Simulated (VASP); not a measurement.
# WS2 (R3m) in VASP: notebook, part 2 of 2

VASP 6.6.1.

## (3) Relaxation of cell and atoms, PBE+D3(BJ)

This run uses another cell than the first one, of 17.42 Å³/atom, 1.002 times its volume.

The input, INCAR:

```
  ALGO = Normal
  EDIFF = 1E-6
  EDIFFG = -0.005
  ENCUT = 600
  GGA = PE
  IBRION = 2
  ISIF = 3
  ISMEAR = 0
  IVDW = 12
  LASPH = T
  LCHARG = F
  LREAL = F
  LWAVE = F
  NELM = 100
  NSW = 100
  PREC = Accurate
  SIGMA = 0.02
```

The input, KPOINTS:

```
k-points
0
Gamma
  12 12 12
```

The input, POSCAR:

```
WS2
1.0
    1.5785185901      0.9113581329      6.0539924733
   -1.5785185901      0.9113581329      6.0539924733
    0.0000000000     -1.8227162658      6.0539924733
W S
1 2
Direct
   -0.0006376611     -0.0006376611     -0.0006376611
    0.7526601179      0.7526601179      0.7526601179
    0.5792775432      0.5792775432      0.5792775432
```

Potentials or basis: VASP PAW PBE potentials, release 64 (W_sv, S).

Started as:

```console
$ cat potpaw_PBE.64/W_sv/POTCAR potpaw_PBE.64/S/POTCAR > POTCAR
$ mpirun -np 1 vasp_std > vasp.out
```

OUTCAR:

```text
EDIFF = 1E-6
   EDIFFG = -0.005
   ENCUT = 600
   GGA = PE
   IBRION = 2
   ISIF = 3
   ISMEAR = 0
   IVDW = 12
   LASPH = T
   LREAL = F
   NELM = 100
   NSW = 100
   PREC = Accurate
 IVDW          = 12

 ion  position               nearest neighbor table
   1  0.999  0.999  0.999-   2 2.41   2 2.41   2 2.41   3 2.41   3 2.41   3 2.41
   2  0.753  0.753  0.753-   1 2.41   1 2.41   1 2.41
   3  0.579  0.579  0.579-   1 2.41   1 2.41   1 2.41

  LATTYP: Found a trigonal (rhomboedric) cell.
 ALAT       =     6.3224298693
 COS(alpha) =     0.8753301732

  Lattice vectors:

 A1 = (   1.5785185901,   0.9113581329,   6.0539924733)
 A2 = (  -1.5785185901,   0.9113581329,   6.0539924733)
 A3 = (   0.0000000000,  -1.8227162658,   6.0539924733)

Analysis of symmetry for initial positions (statically):
=====================================================================
 Subroutine PRICEL returns:
 Original cell was already a primitive cell.

 Routine SETGRP: Setting up the symmetry group for a
 trigonal (rhombohedral) supercell.

 Subroutine GETGRP returns: Found  6 space group operations
 (whereof  6 operations were pure point group operations)
 out of a pool of 12 trial point group operations.

The static configuration has the point symmetry C_3v.

Analysis of symmetry for dynamics (positions and initial velocities):
=====================================================================
 Subroutine PRICEL returns:
 Original cell was already a primitive cell.

[... 147 lines left out ...]
   NGX = 25   NGY = 25   NGZ = 25

--------------------------------------- Ionic step        1  -------------------------------------------

 number of electron      26.0000000 magnetization

 Free energy of the ion-electron system (eV)
  ---------------------------------------------------
  ext. energy  EPLUGINS =         0.00000000
  ---------------------------------------------------
  free energy    TOTEN  =       -23.59231397 eV

  energy without entropy =      -23.59231397  energy(sigma->0) =      -23.59231397

------------------------ aborting loop because EDIFF is reached ----------------------------------------

 Edisp (eV)   -1.30704

 E8    (eV) :    -0.5494
[... 278 lines left out ...]
--------------------------------------- Ionic step        8  -------------------------------------------

 number of electron      26.0000000 magnetization

 Free energy of the ion-electron system (eV)
  ---------------------------------------------------
  ext. energy  EPLUGINS =         0.00000000
  ---------------------------------------------------
  free energy    TOTEN  =       -23.59129224 eV

  energy without entropy =      -23.59129224  energy(sigma->0) =      -23.59129224

 E-fermi :   7.9676     XC(G=0): -11.0900

 val. band max:        7.8003160355   @ k =   0.5000   0.5000   0.5000
 cond. band min:       8.7406527390   @ k =  -0.1667   0.1667   0.0000
 fundamental gap:      0.9403367035
 Fermi energy:         7.9676290006

 k-point     1 :       0.0000    0.0000    0.0000
  band No.  band energies     occupation
      1     -66.8967      2.00000
      2     -31.1550      2.00000
      3     -30.9771      2.00000
      4     -30.9771      2.00000
      5      -7.9351      2.00000
      6      -5.8855      2.00000
[... 457 lines left out ...]
      4     -31.0840      2.00000
      5      -5.4790      2.00000
      6      -5.2318      2.00000
[... 9 lines left out ...]
     16      10.7508      0.00000
     17      12.0475      0.00000

 [... further k-points ...]

------------------------ aborting loop because EDIFF is reached ----------------------------------------

 Edisp (eV)   -1.30813

 E8    (eV) :    -0.5499
[... 26 lines left out ...]
  FREE ENERGIE OF THE ION-ELECTRON SYSTEM (eV)
  ---------------------------------------------------
  free  energy   TOTEN  =       -24.8994232997 eV

  energy  without entropy=      -24.8994232997  energy(sigma->0) =      -24.89942330

 reached required accuracy - stopping structural energy minimisation
```

Run time: 46 min. Hardware: 1 thread of Intel Xeon Platinum 8259CL at 2.50GHz (Skylake/Cascade Lake), shared host; peak memory 0.54 GiB.

What came out:

| Property | Result |
| --- | --- |
| Free energy | -24.8994 eV |
| Relaxed volume | 17.40 Å³/atom |
| Relaxed cell | a = 6.318 Å, b = 6.318 Å, c = 6.318 Å, α = 28.94°, β = 28.94°, γ = 28.94° |
| Space group after relaxing (to 0.05 Å) | R3m (No. 160) |
| Energy gained by relaxing | 0.0 meV/atom |
| Ionic steps | 8 |
| Pressure after relaxing | 0.0 GPa |
| Largest force after relaxing | 0.005 eV/Å |
| Band gap on the k mesh | 0.94 eV, indirect (least direct gap 1.92 eV) |
| Dispersion energy per atom | -0.436 eV |

Forces on the atoms (eV/Å):
```
W    0.000  0.000  0.001
S    0.000  0.000  0.004
S    0.000  0.000 -0.005
```

Final structure:
```yaml
crystal:
  lattice:
    - [1.57853, 0.91137, 6.04917]
    - [-1.57853, 0.91137, 6.04917]
    - [0.00000, -1.82273, 6.04917]
  atoms:
    - { symbol: W, position: [0.99934, 0.99934, 0.99934] }
    - { symbol: S, position: [0.75265, 0.75265, 0.75265] }
    - { symbol: S, position: [0.57931, 0.57931, 0.57931] }
```

Levels at points of the mesh, in eV from the valence-band top:
```
           k point  band 11  band 12  band 13  band 14  band 15  band 16
(0.00, 0.00, 0.00)    -2.32    -1.44    -1.33     2.14     2.14     2.45
(0.50, 0.00, 0.00)    -2.63    -1.83    -1.78     2.28     2.53     3.61
(0.50, 0.50, 0.00)    -3.31    -2.09    -1.61     2.23     2.69     3.15
(0.50, 0.50, 0.50)    -2.28    -2.28     0.00     2.22     2.22     2.31
```

Caveat: spin-orbit coupling is left out, which moves the levels of the heavy elements. PBE gaps usually lie below the measured ones, often by a third to a half.
